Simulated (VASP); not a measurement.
# Sc5S (P6/mmm) in VASP: a series of runs

The runs below take Sc5S through single point, with PBE.

All numbers are computed with VASP 6.6.1; they aren't measurements. Logs are shortened: lines on timing, memory, paths and dates and some standing lists are left out, and cuts for length are marked.

**1. The cell of the first run**

Symmetry: P6/mmm, No. 191, hexagonal system. Conventional cell: a = 5.214 Å, b = 5.214 Å, c = 5.619 Å, α = 90.00°, β = 90.00°, γ = 120.00°. Within 3.7 Å of Sc (site symmetry 3m) lie 8 Sc at 2.78 to 3.31 Å and 3 S at 3.33 Å. Sc (site symmetry 6/mmm) has 2 S at 2.81 Å and 12 Sc at 3.31 Å within 3.7 Å. Within 3.7 Å of S (site symmetry 6/mmm) lie 14 Sc at 2.81 to 3.33 Å.

The cell was generated, and may not be a known phase.

**2. Single point, PBE**

Contents of INCAR:

```
SYSTEM = Sc5S
PREC = Accurate
ENCUT = 500
EDIFF = 1E-6
ISMEAR = 0
SIGMA = 0.2
LREAL = .False.
LASPH = .True.
NELM = 120
ALGO = Normal
ISIF = 2
LWAVE = .False.
LCHARG = .False.
GGA = PE
NBANDS = 40
GGA_COMPAT = .False.
```

Contents of KPOINTS:

```
Automatic mesh
0
Gamma
  4 4 3
  0 0 0
```

Contents of POSCAR:

```
Sc5S
1.0
    5.2143145927     -0.0000000032      0.0000000000
   -2.6071572936      4.5157289022      0.0000000000
    0.0000000000      0.0000000000      5.6188053703
Sc S
5 1
Direct
    0.6666666667      0.3333333333      0.7530561159
    0.0000000000      0.0000000000      0.0000000000
    0.6666666667      0.3333333333      0.2469438841
    0.3333333333      0.6666666667      0.2469438841
    0.3333333333      0.6666666667      0.7530561159
    0.0000000000      0.0000000000      0.5000000000
```

Potentials or basis: VASP PAW PBE potentials, release 64 (Sc_sv, S).

Run with:

```sh
$ cat potpaw_PBE.64/Sc_sv/POTCAR potpaw_PBE.64/S/POTCAR > POTCAR
$ mpirun -np 1 vasp_std > vasp.out
```

OUTCAR:

```text
SYSTEM = Sc5S
   PREC = Accurate
   ENCUT = 500
   EDIFF = 1E-6
   ISMEAR = 0
   LREAL = .False.
   LASPH = .True.
   NELM = 120
   ISIF = 2
   GGA = PE

 ion  position               nearest neighbor table
   1  0.667  0.333  0.753-   3 2.78   3 2.84   5 3.01   5 3.01   5 3.01   2 3.31   2 3.31   2 3.31

   2  0.000  0.000  0.000-   6 2.81   6 2.81   4 3.31   5 3.31   1 3.31   3 3.31   1 3.31   3 3.31
                             4 3.31   5 3.31   1 3.31   3 3.31   4 3.31   5 3.31
   3  0.667  0.333  0.247-   1 2.78   1 2.84   4 3.01   4 3.01   4 3.01   2 3.31   2 3.31   2 3.31

   4  0.333  0.667  0.247-   5 2.78   5 2.84   3 3.01   3 3.01   3 3.01   2 3.31   2 3.31   2 3.31

   5  0.333  0.667  0.753-   4 2.78   4 2.84   1 3.01   1 3.01   1 3.01   2 3.31   2 3.31   2 3.31

   6  0.000  0.000  0.500-   2 2.81   2 2.81

  LATTYP: Found a hexagonal cell.
 ALAT       =     5.2143145927
 C/A-ratio  =     1.0775731442

  Lattice vectors:

 A1 = (   5.2143145927,  -0.0000000032,   0.0000000000)
 A2 = (  -2.6071572936,   4.5157289022,   0.0000000000)
 A3 = (   0.0000000000,   0.0000000000,   5.6188053703)

Analysis of symmetry for initial positions (statically):
=====================================================================
 Subroutine PRICEL returns:
 Original cell was already a primitive cell.

 Routine SETGRP: Setting up the symmetry group for a
 hexagonal supercell.

 Subroutine GETGRP returns: Found 24 space group operations
 (whereof 24 operations were pure point group operations)
 out of a pool of 24 trial point group operations.

The static configuration has the point symmetry D_6h.

Analysis of symmetry for dynamics (positions and initial velocities):
=====================================================================
 Subroutine PRICEL returns:
 Original cell was already a primitive cell.

 Routine SETGRP: Setting up the symmetry group for a
 hexagonal supercell.

 Subroutine GETGRP returns: Found 24 space group operations
 (whereof 24 operations were pure point group operations)
 out of a pool of 24 trial point group operations.

The dynamic configuration has the point symmetry D_6h.

 Subroutine INISYM returns: Found 24 space group operations
 (whereof 24 operations are pure point group operations),
 and found     1 'primitive' translations

----------------------------------------------------------------------------------------

                                     Primitive cell

  volume of cell :     132.3028

  direct lattice vectors                    reciprocal lattice vectors
     5.214314593 -0.000000003  0.000000000     0.191779760  0.110724096  0.000000000
    -2.607157294  4.515728902  0.000000000     0.000000000  0.221448192  0.000000000
     0.000000000  0.000000000  5.618805370     0.000000000  0.000000000  0.177973775

  length of vectors
     5.214314593  5.214314593  5.618805370     0.221448192  0.221448192  0.177973775

  position of ions in fractional coordinates (direct lattice)
     0.666666667  0.333333333  0.753056116
     0.000000000  0.000000000  0.000000000
     0.666666667  0.333333333  0.246943884
     0.333333333  0.666666667  0.246943884
     0.333333333  0.666666667  0.753056116
     0.000000000  0.000000000  0.500000000

  ion indices of the primitive-cell ions
   primitive index   ion index
                 1           1
                 2           2
                 3           3
                 4           4
                 5           5
                 6           6

----------------------------------------------------------------------------------------

 KPOINTS: Automatic mesh

Automatic generation of k-mesh.
 Grid dimensions read from file:
 generate k-points for:    4    4    3

 Generating k-lattice:

  Cartesian coordinates                     Fractional coordinates (reciprocal lattice)
     0.047944940  0.027681024  0.000000000     0.250000000  0.000000000  0.000000000
     0.000000000  0.055362048  0.000000000     0.000000000  0.250000000  0.000000000
     0.000000000  0.000000000  0.059324592     0.000000000  0.000000000  0.333333333

  Length of vectors
     0.055362048  0.055362048  0.059324592

  Shift w.r.t. Gamma in fractional coordinates (k-lattice)
     0.000000000  0.000000000  0.000000000

 Subroutine IBZKPT returns following result:
 ===========================================

 Found      8 irreducible k-points:

 Following reciprocal coordinates:
            Coordinates               Weight
  0.000000  0.000000  0.000000      1.000000
  0.250000 -0.000000  0.000000      6.000000
  0.500000 -0.000000  0.000000      3.000000
  0.250000  0.250000  0.000000      6.000000
  0.000000  0.000000  0.333333      2.000000
  0.250000 -0.000000  0.333333     12.000000
  0.500000 -0.000000  0.333333      6.000000
  0.250000  0.250000  0.333333     12.000000
   k-points           NKPTS =      8   k-points in BZ     NKDIM =      8   number of bands    NBANDS=     40
   number of dos      NEDOS =    301   number of ions     NIONS =      6
   total plane-waves  NPLWV =  67200
   dimension x,y,z NGX =    40 NGY =   40 NGZ =   42
   dimension x,y,z NGXF=    80 NGYF=   80 NGZF=   84
   ions per type =               5   1
   NGX,Y,Z   is equivalent  to a cutoff of  12.75, 12.75, 12.43 a.u.
   NGXF,Y,Z  is equivalent  to a cutoff of  25.51, 25.51, 24.85 a.u.
 SYSTEM =  Sc5S
   PREC   = accura    normal or accurate (medium, high low for compatibility)
   ISTART =      0    job   : 0-new  1-cont  2-samecut
   ICHARG =      2    charge: 1-file 2-atom 10-const
   ISPIN  =      1    spin polarized calculation?
   LNONCOLLINEAR =      F non collinear calculations
   LSORBIT =      F    spin-orbit coupling
   LASPH  =      T    aspherical Exc in radial PAW
   ENCUT  =  500.0 eV  36.75 Ry    6.06 a.u.   9.51  9.51 10.24*2*pi/ulx,y,z
   NELM   =    120;   NELMIN=  2; NELMDL= -5     # of ELM steps
   EDIFF  = 0.1E-05   stopping-criterion for ELM
   LREAL  =      F    real-space projection
   EDIFFG = 0.1E-04   stopping-criterion for IOM
   NSW    =      0    number of steps for IOM
   IBRION =     -1    ionic relax: 0-MD 1-quasi-New 2-CG
   NFREE  =      0    steps in history (QN), initial steepest desc. (CG)
   ISIF   =      2    stress and relaxation
   ISYM   =      2    0-nonsym 1-usesym 2-fastsym
   POTIM  = 0.5000    time-step for ionic-motion
   TEBEG  =    0.0;   TEEND  =   0.0 temperature during run
   PSTRESS=    0.0 pullay stress
   NELECT =      61.0000    total number of electrons
   NUPDOWN=      -1.0000    fix difference up-down
   EMIN   =  10.00;   EMAX   =-10.00  energy-range for DOS
   EFERMI =   0.00;   METHOD = LEGACY
   ISMEAR =     0;   SIGMA  =   0.20  broadening in eV -4-tet -1-fermi 0-gaus
   EFERMI_NEDOS =   21; number of points for ismear=-14 and -15
   IALGO  =     38    algorithm
   IMIX   =      4    mixing-type and parameters
     AMIX     =   0.40;   BMIX     =  1.00
     AMIX_MAG =   1.60;   BMIX_MAG =  1.00
  volume/ion in A,a.u.               =      22.05       148.80
  Fermi-wavevector in a.u.,A,eV,Ry     =   1.264722  2.389978 21.762815  1.599522
  Thomas-Fermi vector in A             =   2.398012
   LORBIT       =      0    0 simple, 1 ext, 2 COOP (PROOUT), +10 PAW based schemes
   GGA     = PE    functional components
   LHFCALC =     F    Hartree Fock is set to
   AEXX    =    0.0000 exact exchange contribution
   IVDW    =     0    specifies the selected vdW correction
   LEPSILON=     F    determine dielectric tensor
   LRPA    =     F    only Hartree local field effects (RPA)
 non-spin polarized calculation
 Gauss-broadening in eV      SIGMA  =   0.20
  energy-cutoff  :      500.00
  volume of cell :      132.30
 maximum number of plane-waves:      3392
 NGX is ok and might be reduce to    40

 number of electron      61.0000001 magnetization

 Free energy of the ion-electron system (eV)
  ---------------------------------------------------
  ext. energy  EPLUGINS =         0.00000000
  ---------------------------------------------------
  free energy    TOTEN  =       -35.30372819 eV

  energy without entropy =      -35.09237155  energy(sigma->0) =      -35.19804987

 E-fermi :   4.7516     XC(G=0): -10.1763

 val. band max:        4.6795349139   @ k =   0.0000   0.0000   0.3333
 cond. band min:       4.8273310112   @ k =   0.2500  -0.0000   0.0000
 fundamental gap:      0.1477960973
 Fermi energy:         4.7516286005

 k-point     1 :       0.0000    0.0000    0.0000
  band No.  band energies     occupation
      1     -44.8776      2.00000
      2     -44.7132      2.00000
      3     -44.6367      2.00000
      4     -44.6034      2.00000
      5     -44.5277      2.00000
      6     -23.7718      2.00000
[... 32 lines left out ...]
     39       6.6277      0.00000
     40       6.8090      0.00000

 k-point     2 :       0.2500   -0.0000    0.0000
  band No.  band energies     occupation
      1     -44.8758      2.00000
      2     -44.7048      2.00000
      3     -44.6470      2.00000
      4     -44.5938      2.00000
      5     -44.5374      2.00000
      6     -23.7678      2.00000
[... 32 lines left out ...]
     39       6.5891      0.00000
     40       6.8403      0.00000

 k-point     3 :       0.5000   -0.0000    0.0000
  band No.  band energies     occupation
      1     -44.8741      2.00000
      2     -44.6904      2.00000
      3     -44.6633      2.00000
      4     -44.5783      2.00000
      5     -44.5530      2.00000
      6     -23.7570      2.00000
[... 165 lines left out ...]
  band No.  band energies     occupation
      1     -44.8740      2.00000
      2     -44.6631      2.00000
      3     -44.6365      2.00000
      4     -44.6061      2.00000
      5     -44.5804      2.00000
      6     -23.6436      2.00000
[... 32 lines left out ...]
     39       6.8214      0.00000
     40       6.8843      0.00000

 k-point     8 :       0.2500    0.2500    0.3333
  band No.  band energies     occupation
      1     -44.8741      2.00000
      2     -44.6628      2.00000
      3     -44.6367      2.00000
      4     -44.6060      2.00000
      5     -44.5805      2.00000
      6     -23.6500      2.00000
[... 32 lines left out ...]
     39       6.6825      0.00000
     40       6.9656      0.00000

------------------------ aborting loop because EDIFF is reached ----------------------------------------

  FORCE on cell =-STRESS in cart. coord.  units (eV):
  Direction    XX          YY          ZZ          XY          YZ          ZX
  --------------------------------------------------------------------------------------
  -------------------------------------------------------------------------------------
  Total       -0.0408503     -0.0408503     -0.1331536      0.0000000     -0.0000000      0.0000000
  in kB       -0.4946945     -0.4946945     -1.6124809      0.0000000     -0.0000000      0.0000000
  external PRESSURE =      -0.8672900 kB  Pullay stress =       0.0000000 kB

 VOLUME and BASIS-vectors are now :
 -----------------------------------------------------------------------------
  energy-cutoff  :      500.00
  volume of cell :      132.30
      direct lattice vectors                 reciprocal lattice vectors
     5.214314593 -0.000000003  0.000000000     0.191779760  0.110724096  0.000000000
    -2.607157294  4.515728902  0.000000000     0.000000000  0.221448192  0.000000000
     0.000000000  0.000000000  5.618805370     0.000000000  0.000000000  0.177973775

 POSITION                                       TOTAL-FORCE (eV/Angst)
 -----------------------------------------------------------------------------------
      2.60716      1.50524      4.23128         0.000000     -0.000000      0.037570
      0.00000      0.00000      0.00000        -0.000000      0.000000      0.000000
      2.60716      1.50524      1.38753         0.000000     -0.000000     -0.037570
      0.00000      3.01049      1.38753        -0.000000      0.000000     -0.037570
      0.00000      3.01049      4.23128        -0.000000      0.000000      0.037570
      0.00000      0.00000      2.80940        -0.000000      0.000000      0.000000
 -----------------------------------------------------------------------------------
    total drift:                                0.000000     -0.000000     -0.000000

  FREE ENERGIE OF THE ION-ELECTRON SYSTEM (eV)
  ---------------------------------------------------
  free  energy   TOTEN  =       -35.3037281888 eV

  energy  without entropy=      -35.0923715542  energy(sigma->0) =      -35.19804987
```

It took 75 s on 1 thread of Intel Xeon 8481C, shared host; peak memory 0.24 GiB.

Results:

```
Free energy            : -35.3037 eV
Pressure               : -0.1 GPa
Largest force          : 0.038 eV/Å
Band gap on the k mesh : zero (an odd number of electrons rules out a gap without spin polarisation)
```

Forces on the atoms (eV/Å):
```
Sc   0.000  0.000  0.038
Sc   0.000  0.000  0.000
Sc   0.000  0.000 -0.038
Sc   0.000  0.000 -0.038
Sc   0.000  0.000  0.038
S    0.000  0.000  0.000
```

Levels at points of the mesh, in eV from the Fermi level:
| k point | band 28 | band 29 | band 30 | band 31 | band 32 | band 33 | band 34 | band 35 |
| --- | --- | --- | --- | --- | --- | --- | --- | --- |
| (0.00, 0.00, 0.00) | -0.63 | -0.20 | -0.10 | -0.10 | -0.08 | -0.08 | 0.51 | 0.51 |
| (0.50, 0.00, 0.00) | -0.96 | -0.78 | -0.11 | -0.10 | 0.12 | 0.27 | 0.50 | 0.57 |

Caveat: the k points lie up to 0.37 Å⁻¹ apart, too coarse for converged energies and pressures of a metal.

**3. Single point, PBE**

This run uses another cell than the first one, of 21.78 Å³/atom.

Contents of INCAR:

```
  PREC = Accurate
  ENCUT = 500
  EDIFF = 1E-6
  ISMEAR = 0
  SIGMA = 0.2
  LREAL = F
  LASPH = T
  NELM = 120
  ALGO = Normal
  ISIF = 2
  LWAVE = F
  LCHARG = F
  GGA = PE
  NBANDS = 40
  GGA_COMPAT = F
```

Contents of KPOINTS:

```
Automatic mesh
0
Gamma
  5 5 3
```

Contents of POSCAR:

```
Sc5S
1.0
    5.1856222133      0.0000000000      0.0000000000
   -2.5928111066      4.4908805711      0.0000000000
    0.0000000000      0.0000000000      5.6115097744
Sc S
5 1
Direct
    0.3333333333      0.6666666667      0.7463829572
    0.3333333333      0.6666666667      0.2536170428
    0.6666666667      0.3333333333      0.2536170428
    0.6666666667      0.3333333333      0.7463829572
    0.0000000000      0.0000000000      0.5000000000
    0.0000000000      0.0000000000      0.0000000000
```

Potentials or basis: VASP PAW PBE potentials, release 64 (Sc_sv, S).

Run with:

```sh
$ cat potpaw_PBE.64/Sc_sv/POTCAR potpaw_PBE.64/S/POTCAR > POTCAR
$ mpirun -np 1 vasp_std > vasp.out
```

OUTCAR:

```text
PREC = Accurate
   ENCUT = 500
   EDIFF = 1E-6
   ISMEAR = 0
   LREAL = F
   LASPH = T
   NELM = 120
   ISIF = 2
   GGA = PE

 ion  position               nearest neighbor table
   1  0.333  0.667  0.746-   2 2.77   2 2.85   4 2.99   4 2.99   4 2.99   5 3.30   5 3.30   5 3.30

   2  0.333  0.667  0.254-   1 2.77   1 2.85   3 2.99   3 2.99   3 2.99   5 3.30   5 3.30   5 3.30

   3  0.667  0.333  0.254-   4 2.77   4 2.85   2 2.99   2 2.99   2 2.99   5 3.30   5 3.30   5 3.30

   4  0.667  0.333  0.746-   3 2.77   3 2.85   1 2.99   1 2.99   1 2.99   5 3.30   5 3.30   5 3.30

   5  0.000  0.000  0.500-   6 2.81   6 2.81   3 3.30   4 3.30   1 3.30   2 3.30   1 3.30   2 3.30
[... 624 lines left out ...]
  Total        0.4418334      0.4418334      0.2214868      0.0000000     -0.0000000     -0.0000000
  in kB        5.4169770      5.4169770      2.7154777      0.0000000     -0.0000000     -0.0000000
  external PRESSURE =       4.5164773 kB  Pullay stress =       0.0000000 kB

 VOLUME and BASIS-vectors are now :
 -----------------------------------------------------------------------------
  energy-cutoff  :      500.00
  volume of cell :      130.68
      direct lattice vectors                 reciprocal lattice vectors
     5.185622213  0.000000000  0.000000000     0.192840889  0.111336739  0.000000000
    -2.592811107  4.490880571  0.000000000     0.000000000  0.222673479  0.000000000
     0.000000000  0.000000000  5.611509774     0.000000000  0.000000000  0.178205161

 POSITION                                       TOTAL-FORCE (eV/Angst)
 -----------------------------------------------------------------------------------
     -0.00000      2.99392      4.18834        -0.000000     -0.000000      0.018584
     -0.00000      2.99392      1.42317        -0.000000     -0.000000     -0.018584
      2.59281      1.49696      1.42317         0.000000      0.000000     -0.018584
      2.59281      1.49696      4.18834         0.000000      0.000000      0.018584
      0.00000      0.00000      2.80575         0.000000      0.000000      0.000000
      0.00000      0.00000      0.00000         0.000000      0.000000      0.000000
 -----------------------------------------------------------------------------------
    total drift:                                0.000000     -0.000000      0.000000

  FREE ENERGIE OF THE ION-ELECTRON SYSTEM (eV)
  ---------------------------------------------------
  free  energy   TOTEN  =       -35.3105458762 eV

  energy  without entropy=      -35.0907851740  energy(sigma->0) =      -35.20066553
```

stdout:

```text
POSCAR found type information on POSCAR ScS
 POSCAR found :  2 types and       6 ions
 scaLAPACK will be used
 LDA part: xc-table for (Slater+PW92), standard interpolation
 POSCAR, INCAR and KPOINTS ok, starting setup
 FFT: planning ... GRIDC
 FFT: planning ... GRID_SOFT
 FFT: planning ... GRID
 WAVECAR not read
 entering main loop
```

It took 72 s on 1 thread of Intel Xeon (Emerald Rapids), shared host; peak memory 0.25 GiB.

What came out:

```yaml
Free_energy: -35.3105 eV
Pressure: 0.5 GPa
Largest_force: 0.019 eV/Å
Band_gap_on_the_k_mesh: zero (an odd number of electrons rules out a gap without spin polarisation)
```

Forces in eV/Å, atoms in the order of the input:
```
Sc   0.000  0.000  0.019
Sc   0.000  0.000 -0.019
Sc   0.000  0.000 -0.019
Sc   0.000  0.000  0.019
Sc   0.000  0.000  0.000
S    0.000  0.000  0.000
```

Levels at points of the mesh, in eV from the Fermi level:
| k point | band 29 | band 30 | band 31 | band 32 | band 33 | band 34 |
| --- | --- | --- | --- | --- | --- | --- |
| (0.00, 0.00, 0.00) | -0.19 | -0.14 | -0.14 | -0.09 | -0.09 | 0.50 |

Caveat: the k points lie up to 0.37 Å⁻¹ apart, too coarse for converged energies and pressures of a metal.

The gap in the log of VASP goes by the Fermi energy; the results here count the filled bands.